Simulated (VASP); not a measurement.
Set up this calculation in VASP 6.6.1, as the native input.

| Quantity | Value |
| --- | --- |
| Task | single point |
| Functional | HSE06 |
| Potentials or basis | VASP PAW PBE potentials, release 64 (Hf_pv, O) |
| Cutoff | 520 eV |
| k mesh | 6 × 6 × 1 |
| Occupations | gaussian, width 0.01 eV |
| Spin | no spin polarisation |
| Dipole correction | yes |
| Grid for exact exchange (PRECFOCK) | Normal |
| Further INCAR settings | ALGO = Normal; EDIFF = 1e-06; NBANDS = 18 |
| Share of exact exchange | 0.25 |
| Screening parameter | 0.2079 1/Å |

HfO2, a slab with vacuum:

```xyz
3
Lattice="3.2321 0.0000 0.0000 -1.6161 2.7991 0.0000 0.0000 0.0000 29.2760" Properties=species:S:1:pos:R:3 pbc="T T T"
Hf    0.0000    0.0000    9.0000
O     0.0000    1.8661    9.9596
O     1.6161    0.9330    8.0404
```

One way to write it, as run:

POSCAR

```
HfO2
1.0
    3.2321279696      0.0000000000      0.0000000000
   -1.6160639848      2.7991049299      0.0000000000
    0.0000000000      0.0000000000     29.2760023432
Hf O
1 2
Direct
    0.0000000000      0.0000000000      0.3074190217
    0.3333333333      0.6666666667      0.3401968248
    0.6666666667      0.3333333333      0.2746412186
```

INCAR.step1

```
SYSTEM = HfO2
PREC = Accurate
ENCUT = 520
EDIFF = 1E-5
ISMEAR = 0
SIGMA = 0.01
LREAL = .False.
LASPH = .True.
NELM = 120
ALGO = Normal
ISIF = 2
LWAVE = .True.
LDIPOL = .True.
IDIPOL = 3
DIPOL = 0.5 0.5 0.307
NBANDS = 18
GGA = PE
GGA_COMPAT = .False.
NELMDL = -8
```

INCAR.step2

```
SYSTEM = HfO2
PREC = Accurate
ENCUT = 520
EDIFF = 1E-6
ISMEAR = 0
SIGMA = 0.01
LREAL = .False.
LASPH = .True.
NELM = 120
ALGO = Normal
ISIF = 2
LWAVE = .False.
LCHARG = .True.
LDIPOL = .True.
IDIPOL = 3
DIPOL = 0.5 0.5 0.307
GGA = PE
LHFCALC = .True.
HFSCREEN = 0.2079
PRECFOCK = Normal
LELF = .True.
LVHAR = .True.
LVACPOTAV = .True.
NBANDS = 18
ISTART = 1
GGA_COMPAT = .False.
```

KPOINTS

```
Automatic mesh
0
Gamma
  6 6 1
  0 0 0
```

Potentials or basis: VASP PAW PBE potentials, release 64 (Hf_pv, O).

Run with:

```sh
$ cat potpaw_PBE.64/Hf_pv/POTCAR potpaw_PBE.64/O/POTCAR > POTCAR
$ cp INCAR.step1 INCAR
$ mpirun -np 1 vasp_std > vasp.out
$ cp INCAR.step2 INCAR
$ mpirun -np 1 vasp_std > vasp.out
```

It gave:

The largest force is 0.344 eV/Å and the band gap on the k mesh is 6.55 eV (least direct gap 6.80 eV).

Caveat: the PAW data sets were made with another functional, which shifts forces and pressure a little; spin-orbit coupling is left out, which moves the levels of the heavy elements.

Wall time 45 min on 1 thread of Intel Xeon 8259CL (shared host), peak memory 0.52 GiB.
